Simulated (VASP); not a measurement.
## SrO: single point with r2SCAN

System: SrO, a slab with vacuum.

```
Sr O
1.0
     3.62930    0.00000    0.00000
     1.81465    3.14306    0.00000
     0.00000    0.00000   14.44496
Sr O
2 2
Cartesian
  1.8146 1.0477 6.4817
  1.8146 3.1431 9.4450
  0.0000 0.0000 5.0000
  3.6293 2.0954 7.9633
```

```json
{
 "Program": "VASP 6.6.1",
 "Task": "single point",
 "Functional": "r2SCAN",
 "Potentials or basis": "VASP PAW PBE potentials, release 64 (Sr_sv, O)",
 "Cutoff": "580 eV",
 "k mesh": "4 × 4 × 1",
 "Occupations": "methfessel-paxton, width 0.1 eV",
 "Spin": "no spin polarisation",
 "Dipole correction": "yes",
 "Further INCAR settings": "ALGO = Normal; EDIFF = 1e-06; NBANDS = 24"
}
```

| Quantity | Value |
| --- | --- |
| Largest force | 3.409 eV/Å |
| Band gap on the k mesh | zero (bands 16 and 17 overlap by 0.03 eV) |

Forces in eV/Å, atoms in the order of the input:
```
Sr   0.000  0.000 -3.409
Sr   0.000  0.000 -0.838
O    0.000  0.000  2.176
O    0.000  0.000  2.071
```

Levels at points of the mesh, in eV from the Fermi level:
| k point | band 12 | band 13 | band 14 | band 15 | band 16 | band 17 | band 18 | band 19 | band 20 | band 21 |
| --- | --- | --- | --- | --- | --- | --- | --- | --- | --- | --- |
| (0.00, 0.00, 0.00) | -3.29 | -3.29 | -1.06 | -0.27 | 0.03 | 0.03 | 1.92 | 3.91 | 3.91 | 4.27 |
| (0.50, 0.00, 0.00) | -3.38 | -3.28 | -0.60 | -0.10 | -0.02 | 1.07 | 1.35 | 3.32 | 5.24 | 5.82 |

Run time: 3.4 min on 1 thread of Intel(R) Xeon(R) Processor (Emerald Rapids) (shared host), peak memory 0.36 GiB.

Caveat: the k points lie up to 0.50 Å⁻¹ apart; the PAW data sets were made with another functional, which shifts forces and pressure a little.
